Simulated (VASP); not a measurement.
# AlBSb3P2 (P6/mmm) in VASP: notebook, part 2 of 2

VASP 6.6.1.

### 3 Single point, PBE

This run uses another cell than the first one, of 38.23 Å³/atom.

INCAR reads:

```
SYSTEM = AlBSb3P2
PREC = Accurate
ENCUT = 500
EDIFF = 1E-6
ISMEAR = 0
SIGMA = 0.2
LREAL = .FALSE.
LASPH = .TRUE.
NELM = 120
ALGO = Normal
ISIF = 2
LWAVE = .FALSE.
LCHARG = .FALSE.
GGA = PE
NBANDS = 24
GGA_COMPAT = .FALSE.
```

KPOINTS reads:

```
regular mesh
0
G
  4 4 3
  0 0 0
```

POSCAR reads:

```
AlBSb3P2
1.0
    6.1615240522      0.0000000000      0.0000000000
   -3.0807620261      5.3360363552      0.0000000000
    0.0000000000      0.0000000000      8.1398510376
Al B Sb P
1 1 3 2
Direct
    0.0000000000      0.0000000000      0.0000000000
    0.0000000000      0.0000000000      0.5000000000
    0.5000000000      0.0000000000      0.0000000000
    0.0000000000      0.5000000000      0.0000000000
    0.5000000000      0.5000000000      0.0000000000
    0.0000000000      0.0000000000      0.7139639407
    0.0000000000      0.0000000000      0.2860360593
```

Potentials or basis: VASP PAW PBE potentials, release 64 (Al, B, Sb, P).

Run with:

```sh
cat potpaw_PBE.64/Al/POTCAR potpaw_PBE.64/B/POTCAR potpaw_PBE.64/Sb/POTCAR potpaw_PBE.64/P/POTCAR > POTCAR
mpirun -np 1 vasp_std > vasp.out
```

OUTCAR:

```text
SYSTEM = AlBSb3P2
   PREC = Accurate
   ENCUT = 500
   EDIFF = 1E-6
   ISMEAR = 0
   LREAL = .FALSE.
   LASPH = .TRUE.
   NELM = 120
   ISIF = 2
   GGA = PE

 ion  position               nearest neighbor table
   1  0.000  0.000  0.000-   6 2.33   7 2.33   4 3.08   5 3.08   4 3.08   5 3.08   3 3.08   3 3.08

   2  0.000  0.000  0.500-   6 1.74   7 1.74
   3  0.500  0.000  0.000-   4 3.08   5 3.08   5 3.08   4 3.08   1 3.08   1 3.08
   4  0.000  0.500  0.000-   1 3.08   3 3.08   1 3.08   3 3.08   5 3.08   5 3.08
   5  0.500  0.500  0.000-   1 3.08   3 3.08   3 3.08   1 3.08   4 3.08   4 3.08
   6  0.000  0.000  0.714-   2 1.74   1 2.33
   7  0.000  0.000  0.286-   2 1.74   1 2.33

  LATTYP: Found a hexagonal cell.
 ALAT       =     6.1615240522
 C/A-ratio  =     1.3210775400

  Lattice vectors:

 A1 = (   6.1615240522,   0.0000000000,   0.0000000000)
 A2 = (  -3.0807620261,   5.3360363552,   0.0000000000)
 A3 = (   0.0000000000,   0.0000000000,   8.1398510376)

Analysis of symmetry for initial positions (statically):
=====================================================================
 Subroutine PRICEL returns:
 Original cell was already a primitive cell.

 Routine SETGRP: Setting up the symmetry group for a
 hexagonal supercell.

 Subroutine GETGRP returns: Found 24 space group operations
 (whereof 24 operations were pure point group operations)
 out of a pool of 24 trial point group operations.

The static configuration has the point symmetry D_6h.

Analysis of symmetry for dynamics (positions and initial velocities):
=====================================================================
 Subroutine PRICEL returns:
 Original cell was already a primitive cell.

 Routine SETGRP: Setting up the symmetry group for a
 hexagonal supercell.

 Subroutine GETGRP returns: Found 24 space group operations
 (whereof 24 operations were pure point group operations)
 out of a pool of 24 trial point group operations.

The dynamic configuration has the point symmetry D_6h.

[... 114 lines left out ...]
  Thomas-Fermi vector in A             =   1.904866
   LORBIT       =      0    0 simple, 1 ext, 2 COOP (PROOUT), +10 PAW based schemes
   GGA     = PE    functional components
   LHFCALC =     F    Hartree Fock is set to
   AEXX    =    0.0000 exact exchange contribution
   IVDW    =     0    specifies the selected vdW correction
   LEPSILON=     F    determine dielectric tensor
   LRPA    =     F    only Hartree local field effects (RPA)
 non-spin polarized calculation
 Gauss-broadening in eV      SIGMA  =   0.20
  energy-cutoff  :      500.00
  volume of cell :      267.62
 maximum number of plane-waves:      6808
 NGX is ok and might be reduce to    48

 number of electron      30.9999997 magnetization

 Free energy of the ion-electron system (eV)
  ---------------------------------------------------
  ext. energy  EPLUGINS =         0.00000000
  ---------------------------------------------------
  free energy    TOTEN  =       -28.26247534 eV

  energy without entropy =      -28.15006685  energy(sigma->0) =      -28.20627110

 E-fermi :   1.5150     XC(G=0):  -6.9045

 val. band max:        1.5083924792   @ k =   0.2500  -0.0000   0.0000
 cond. band min:       1.5418031879   @ k =   0.5000  -0.0000   0.3333
 fundamental gap:      0.0334107087
 Fermi energy:         1.5149577287

 k-point     1 :       0.0000    0.0000    0.0000
  band No.  band energies     occupation
      1     -10.1915      2.00000
      2      -9.1008      2.00000
      3      -8.6130      2.00000
      4      -5.8780      2.00000
      5      -5.8780      2.00000
      6      -4.7681      2.00000
[... 205 lines left out ...]
     23       4.9386      0.00000
     24       5.6555      0.00000

------------------------ aborting loop because EDIFF is reached ----------------------------------------

  FORCE on cell =-STRESS in cart. coord.  units (eV):
  Direction    XX          YY          ZZ          XY          YZ          ZX
  --------------------------------------------------------------------------------------
  -------------------------------------------------------------------------------------
  Total       -0.2569865     -0.2569865     -0.6373730      0.0000000      0.0000000      0.0000000
  in kB       -1.5385003     -1.5385003     -3.8157582      0.0000000      0.0000000      0.0000000
  external PRESSURE =      -2.2975863 kB  Pullay stress =       0.0000000 kB

 VOLUME and BASIS-vectors are now :
 -----------------------------------------------------------------------------
  energy-cutoff  :      500.00
  volume of cell :      267.62
      direct lattice vectors                 reciprocal lattice vectors
     6.161524052  0.000000000  0.000000000     0.162297508  0.093702510  0.000000000
    -3.080762026  5.336036355  0.000000000     0.000000000  0.187405020  0.000000000
     0.000000000  0.000000000  8.139851038     0.000000000  0.000000000  0.122852371

 POSITION                                       TOTAL-FORCE (eV/Angst)
 -----------------------------------------------------------------------------------
      0.00000      0.00000      0.00000         0.000000     -0.000000      0.000000
      0.00000      0.00000      4.06993         0.000000     -0.000000      0.000000
      3.08076      0.00000      0.00000         0.000000     -0.000000      0.000000
     -1.54038      2.66802      0.00000         0.000000     -0.000000      0.000000
      1.54038      2.66802      0.00000         0.000000     -0.000000      0.000000
      0.00000      0.00000      5.81156        -0.000000      0.000000     -0.043421
      0.00000      0.00000      2.32829         0.000000      0.000000      0.043421
 -----------------------------------------------------------------------------------
    total drift:                               -0.000000      0.000000      0.000000

  FREE ENERGIE OF THE ION-ELECTRON SYSTEM (eV)
  ---------------------------------------------------
  free  energy   TOTEN  =       -28.2624753401 eV

  energy  without entropy=      -28.1500668534  energy(sigma->0) =      -28.20627110
```

Run time: 64 s. Hardware: 1 thread of Intel Xeon 8481C, shared host; peak memory 0.4 GiB.

Results:

| Quantity | Value |
| --- | --- |
| Free energy | -28.2625 eV |
| Pressure | -0.2 GPa |
| Largest force | 0.043 eV/Å |
| Band gap on the k mesh | zero (an odd number of electrons rules out a gap without spin polarisation) |

Forces in eV/Å, atoms in the order of the input:
```
Al   0.000  0.000  0.000
B    0.000  0.000  0.000
Sb   0.000  0.000  0.000
Sb   0.000  0.000  0.000
Sb   0.000  0.000  0.000
P    0.000  0.000 -0.043
P    0.000  0.000  0.043
```

Stress tensor (GPa, compression positive):
```
-0.15  0.00  0.00
 0.00 -0.15  0.00
 0.00  0.00 -0.38
```

Levels at points of the mesh, in eV from the Fermi level:
| k point | band 14 | band 15 | band 16 | band 17 | band 18 | band 19 |
| --- | --- | --- | --- | --- | --- | --- |
| (0.00, 0.00, 0.00) | -0.74 | -0.74 | -0.49 | 0.68 | 0.68 | 3.41 |
| (0.50, 0.00, 0.00) | -0.70 | -0.60 | -0.56 | -0.05 | 0.60 | 1.39 |

Caveat: spin-orbit coupling is left out, which moves the levels of the heavy elements; an odd number of electrons without spin polarisation forces a metal; a magnetic or distorted state may lie lower.

The gap in the log of VASP goes by the Fermi energy; the results here count the filled bands.